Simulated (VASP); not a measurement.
Al2Pt: single point with PBE

Crystal: Al2Pt.

```
Al Pt
1.0
     0.00000    2.84908    2.84908
     2.84908    0.00000    2.84908
     2.84908    2.84908    0.00000
Al Pt
2 1
Direct
  0.25000 0.25000 0.25000
  0.75000 0.75000 0.75000
  0.00000 0.00000 0.00000
```

```json
{"Program": "VASP 6.6.1", "Task": "single point", "Functional": "PBE", "Potentials or basis": "VASP PAW PBE potentials, release 64 (Al, Pt)", "Cutoff": "500 eV", "k mesh": "10 × 10 × 10", "Occupations": "gaussian, width 0.1 eV", "Spin": "no spin polarisation", "Dipole correction": "no", "Further INCAR settings": "ALGO = Normal; EDIFF = 1e-06; NBANDS = 15"}
```

- Pressure: 21.8 GPa
- Band gap on the k mesh: zero (bands 8 and 9 overlap by 5.71 eV)

Levels at points of the mesh, in eV from the Fermi level:
| k point | band 4 | band 5 | band 6 | band 7 | band 8 | band 9 | band 10 | band 11 | band 12 | band 13 |
| --- | --- | --- | --- | --- | --- | --- | --- | --- | --- | --- |
| (0.00, 0.00, 0.00) | -5.66 | -4.18 | -4.18 | 3.82 | 3.90 | 3.90 | 3.90 | 6.06 | 6.06 | 6.06 |
| (0.50, 0.00, 0.00) | -5.32 | -4.07 | -3.90 | -3.90 | 1.03 | 1.03 | 3.97 | 5.64 | 5.64 | 6.46 |
| (0.50, 0.50, 0.00) | -4.21 | -4.21 | -3.76 | -3.57 | -1.82 | -1.82 | 3.55 | 3.95 | 8.11 | 11.69 |

It took 12 s on 1 thread of AMD EPYC 9R45 96-Core Processor (Zen 5), with other jobs on the host, peak memory 0.15 GiB.

Caveat: the cell stands under pressure; spin-orbit coupling is left out, which moves the levels of the heavy elements.
